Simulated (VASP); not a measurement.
Here is a VASP 6.6.1 calculation.

POSCAR

```
MgO
1.0
    0.0000000000      2.1619215175      2.1619215175
    2.1619215175      0.0000000000      2.1619215175
    2.1619215175      2.1619215175      0.0000000000
Mg O
1 1
Direct
    0.0000000000      0.0000000000      0.0000000000
    0.5000000000      0.5000000000      0.5000000000
```

The input INCAR.step1:

```
ALGO = Normal
EDIFF = 1E-5
ENCUT = 520
GGA = PE
GGA_COMPAT = False
ISIF = 2
ISMEAR = 0
LASPH = True
LREAL = False
LWAVE = True
NBANDS = 11
NELM = 120
PREC = Accurate
SIGMA = 0.02
```

The input INCAR.step2:

```
ALGO = Normal
EDIFF = 1E-6
ENCUT = 520
GGA = PE
GGA_COMPAT = False
HFSCREEN = 0.2079
ISIF = 2
ISMEAR = 0
ISTART = 1
LASPH = True
LCHARG = True
LELF = True
LHFCALC = True
LREAL = False
LVHAR = True
LWAVE = False
NBANDS = 11
NELM = 120
PREC = Accurate
PRECFOCK = Normal
SIGMA = 0.02
```

KPOINTS

```
k-points
0
Gamma
  6 6 6
```

Potentials or basis: VASP PAW PBE potentials, release 64 (Mg, O).

Command:

```console
$ cat potpaw_PBE.64/Mg/POTCAR potpaw_PBE.64/O/POTCAR > POTCAR
$ cp INCAR.step1 INCAR
$ mpirun -np 1 vasp_std > vasp.out
$ cp INCAR.step2 INCAR
$ mpirun -np 1 vasp_std > vasp.out
```

Q: Estimate the pressure.

A: -12.5 GPa.

Q: Estimate the band gap on the k mesh.

A: 5.64 eV.

Caveat: the cell stands under tension; the PAW data sets were made with another functional, which shifts forces and pressure a little.

The HSE06 single point behind this (2 atoms in its input) took 5.7 min of wall time on one MPI rank of virtual AMD Turin. The host was shared, so the time is rough.
